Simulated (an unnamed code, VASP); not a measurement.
# Mo: VASP beside the unnamed code

File INCAR:

```
PREC     = Accurate       # precision mode
ENCUT    = 520            # plane-wave cutoff, eV
EDIFF    = 1E-6           # SCF threshold, eV
ISMEAR   = 0              # smearing method
SIGMA    = 0.15           # smearing width, eV
LREAL    = F              # projectors in reciprocal space
LASPH    = T              # aspherical terms in the spheres
NELM     = 100            # most SCF steps
ALGO     = Fast           # electronic algorithm
ISIF     = 2              # what is computed and relaxed
LWAVE    = F              # write WAVECAR
LCHARG   = T              # write CHGCAR
GGA      = PS             # functional
LELF     = T              # ELF
LVHAR    = T            
NBANDS   = 36             # bands
```

KPOINTS

```
regular mesh
0
Gamma
  18 18 6
```

File POSCAR:

```
Mo
1.0
   -1.5710000000      1.5710000000     -1.5710000000
   -1.5710000000     -1.5710000000      1.5710000000
    0.0000000000      9.4659805153      9.4659805153
Mo
4
Direct
    0.0000000000      0.0000000000      0.5808695667
    0.5000000000      0.5000000000      0.0829813667
    0.0000000000      0.0000000000      0.2489441000
    0.5000000000      0.5000000000      0.4149068333
```

Input for the unnamed code:

```yaml
crystal:
  lattice:
    - [-1.571, 1.571, -1.571]
    - [-1.571, -1.571, 1.571]
    - [0.0, 9.4659805153, 9.4659805153]
  atoms:
    - { symbol: Mo, position: [0.0, 0.0, 0.5808695667] }
    - { symbol: Mo, position: [0.5, 0.5, 0.0829813667] }
    - { symbol: Mo, position: [0.0, 0.0, 0.2489441] }
    - { symbol: Mo, position: [0.5, 0.5, 0.4149068333] }
basis:
  ecutwfc: 420
kpoints:
  mp_grid: { grid: [18, 18, 6] }
hamiltonian:
  xc: pbesol
scf:
  occupations: { method: gaussian, width: 0.15 }
output:
  forces: true
  stress: true
  eigenvalues: true
```

Alike in both runs: task single point; functional PBEsol; k mesh 18 × 18 × 6; occupations gaussian, width 0.15 eV; no spin polarisation.

|  | VASP | unnamed code |
| --- | --- | --- |
| version | VASP 6.6.1 | unnamed code |
| potentials or method | VASP PAW PBE potentials, release 64 (Mo_sv) | scalar-relativistic, plane waves, PAW |
| plane-wave cutoff (eV) | 520 | 420 |
| valence electrons in the cell | 56 | 56 |

|  | VASP | unnamed code | unnamed code less VASP |
| --- | --- | --- | --- |
| gap on the k mesh at the Fermi level (eV) | none | none | - |
| rms of the force components (eV/Å) | 0.396 | 0.401 | +0.0054 |

VASP's potentials were made for PBE, not for PBEsol. Atom by atom the forces differ by 0.008 eV/Å (rms over components). A gap of «none» marks a metal or a gap that the smearing closes.

Run times:

|  | VASP | unnamed code |
| --- | --- | --- |
| wall time | not given | 27 s |
| run on | 1 core | 2 threads |
| processor | Intel Xeon 6975P-C (Granite Rapids) | Intel Xeon Platinum 8259CL (Skylake/Cascade Lake) |
| launch command | `mpirun -np 1 vasp_std > vasp.out` | `dft run input.yaml --threads 2 --pin off --max-ram 5120MiB --backend cpu --events-out ev --progress --plain --runs-dir out` |

Each time is that of a single run on a shared host, so it is rough. A run may also have computed things that aren't shown. The unnamed code was a development build. These times show the scale of the cost.
